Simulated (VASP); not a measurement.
Set up this calculation in VASP 6.6.1, as the native input.

| Quantity | Value |
| --- | --- |
| Task | single point |
| Functional | PBE |
| Potentials or basis | VASP PAW PBE potentials, release 64 (Cd, Te, O) |
| Cutoff | 600 eV |
| k mesh | 2 × 2 × 3 |
| Occupations | gaussian, width 0.15 eV |
| Spin | no spin polarisation |
| Dipole correction | no |
| Further INCAR settings | ALGO = Normal; EDIFF = 1e-06; NBANDS = 46 |

The structure of Cd4TeO3 lies in POSCAR:

```
Cd4TeO3
1.0
    3.7018316183     -5.1046400698      0.0000000000
    3.7018316183      5.1046400698      0.0000000000
    0.0000000000      0.0000000000      3.6391451220
Cd Te O
4 1 3
Direct
    0.7090881910      0.7090881910      0.0000000000
    0.7308239387      0.2691760613      0.5000000000
    0.2909118090      0.2909118090      0.0000000000
    0.2691760613      0.7308239387      0.5000000000
    0.0000000000      0.0000000000      0.5000000000
    0.5000000000      0.0000000000      0.0000000000
    0.5000000000      0.5000000000      0.5000000000
    0.0000000000      0.5000000000      0.0000000000
```

The cell was generated, and may not be a known phase.

These files were run (other wordings do the same):

INCAR

```
PREC = Accurate
ENCUT = 600
EDIFF = 1E-6
ISMEAR = 0
SIGMA = 0.15
LREAL = F
LASPH = T
NELM = 120
ALGO = Normal
ISIF = 2
LWAVE = F
LCHARG = F
GGA = PE
NBANDS = 46
GGA_COMPAT = F
```

KPOINTS

```
regular mesh
0
Gamma
  2 2 3
```

Potentials or basis: VASP PAW PBE potentials, release 64 (Cd, Te, O).

The run is started by

```console
$ cat potpaw_PBE.64/Cd/POTCAR potpaw_PBE.64/Te/POTCAR potpaw_PBE.64/O/POTCAR > POTCAR
$ mpirun -np 1 vasp_std > vasp.out
```

Results of the run:

- Pressure: 0.6 GPa
- Largest force: 0.031 eV/Å
- Band gap on the k mesh: 0.02 eV (least direct gap 0.41 eV)

Caveat: the k points lie up to 0.58 Å⁻¹ apart; the smearing spreads over this small gap; semilocal functionals underestimate gaps, and a narrow one can read as zero; spin-orbit coupling is left out, which moves the levels of the heavy elements.

It took 80 s on 1 thread of Intel Xeon 8481C (shared host), peak memory 0.28 GiB.
